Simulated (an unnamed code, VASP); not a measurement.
**C: VASP beside the unnamed code**

```
C
1.0
     2.52210    0.00000    0.00000
    -1.26105    2.18420    0.00000
     0.00000    0.00000    8.23710
C
8
Direct
  0.00000 0.00000 0.09375
  0.00000 0.00000 0.59375
  0.00000 0.00000 0.40625
  0.00000 0.00000 0.90625
  0.29017 0.58034 0.14816
  0.66667 0.33333 0.65625
  0.33333 0.66667 0.34375
  0.66667 0.33333 0.84375
```

Alike in both runs: task single point; functional PBE; k mesh 12 × 12 × 4; occupations gaussian, width 0.05 eV; no spin polarisation.

```csv
,VASP,unnamed code
version,VASP 6.6.1,unnamed code
potentials or method,"VASP PAW PBE potentials, release 64 (C)","scalar-relativistic, plane waves, PAW"
plane-wave cutoff (eV),600,800
valence electrons in the cell,32,32
```

VASP gave:

| Quantity | Value |
| --- | --- |
| gap on the k mesh at the Fermi level (eV) | 2.88 |
| pressure (GPa) | 7.1 |
| traceless stress, the component that is largest in VASP (GPa) | -8.66 |
| rms of the force components (eV/Å) | 2.820 |

Problem. Estimate the unnamed code's values.

Solution. gap on the k mesh at the Fermi level (eV): 2.89; pressure (GPa): 7.1; traceless stress, the component that is largest in VASP (GPa): -8.58; rms of the force components (eV/Å): 2.808.

Atom by atom the forces differ by 0.014 eV/Å (rms over components). With one functional, cell and mesh, what is left measures potentials, basis and numerics.

Time and hardware:

- unnamed code: 14 s of wall time on 2 threads of an Arm Neoverse V2, started by `dft run input.yaml --threads 2 --pin off --max-ram 5120MiB --backend cpu --events-out ev --progress --plain --runs-dir out`.

Each time is that of a single run on a shared host, so it is rough. A time includes anything else that the run computed. The unnamed code was a development build. These times show the scale of the cost.
